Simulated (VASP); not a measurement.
Crystal: SnBiO2.

```
CELL_PARAMETERS angstrom
3.52087 0.00000 0.00000
-0.55443 5.96552 0.00000
-1.14973 -0.82817 7.38423
ATOMIC_POSITIONS crystal
Sn 0.97511 0.85264 0.96480
Sn 0.16882 0.85252 0.49121
Bi 0.33396 0.33341 0.70818
Bi 0.49325 0.42196 0.22462
O 0.95058 0.52589 0.05193
O 0.08199 0.49147 0.44966
O 0.40840 0.73313 0.79124
O 0.58788 0.78898 0.31835
```

* Program: VASP 6.6.1
* Task: relaxation of cell and atoms
* Functional: PBE
* Potentials or basis: VASP PAW PBE potentials, release 64 (Sn_d, Bi_d, O)
* Cutoff: 600 eV
* k mesh: 6 × 4 × 4
* Occupations: gaussian, width 0.1 eV
* Spin: no spin polarisation

At the start: pressure 0.8 GPa; volume 19.39 Å³/atom.

Question: How do energy, volume and symmetry change on relaxing?

Answer: Over 17 steps the energy falls by 3.5 meV/atom and the volume is 19.76 Å³/atom (+1.9 %); space group P1 (No. 1, to 0.1 Å) before and after.

The path:
```tsv
step	energy change (eV)	largest force (eV/Å)	pressure (GPa)	volume (Å³)
1	0.0000	0.1087	0.81	155.10
2	-0.0070	0.1796	-0.58	157.31
3	-0.0077	0.1169	-0.28	156.81
4	-0.0132	0.0779	-0.09	156.90
5	-0.0149	0.1234	0.10	156.98
6	-0.0189	0.0944	0.00	157.36
7	-0.0214	0.0941	-0.16	157.93
8	-0.0238	0.0816	0.20	157.55
9	-0.0238	0.0839	0.26	157.49
10	-0.0252	0.0511	-0.03	157.94
11	-0.0252	0.0559	-0.06	157.98
12	-0.0259	0.0412	-0.04	157.95
13	-0.0263	0.0734	0.02	157.88
14	-0.0265	0.0581	0.00	157.91
15	-0.0271	0.0482	0.02	157.89
16	-0.0276	0.0418	0.05	157.87
17	-0.0278	0.0293	-0.11	158.07
```

Final structure:
```
Sn Bi O
1.0
     3.49631   -0.02565   -0.07453
    -0.59406    5.95322   -0.05126
    -1.29160   -0.89507    7.63692
Sn Bi O
2 2 4
Direct
  0.98002 0.85442 0.96560
  0.18038 0.85036 0.48978
  0.33198 0.33452 0.70851
  0.48527 0.42160 0.22114
  0.93949 0.52813 0.05338
  0.09511 0.48822 0.44590
  0.39439 0.73182 0.79585
  0.59336 0.79092 0.31985
```

Run time: the PBE cell relaxation behind this (8 atoms in its input) needed 79 min of wall time on one MPI rank of Intel Xeon 8259CL. Command: `mpirun -np 1 vasp_std > vasp.out`. The host was shared with other jobs, which can slow a run.
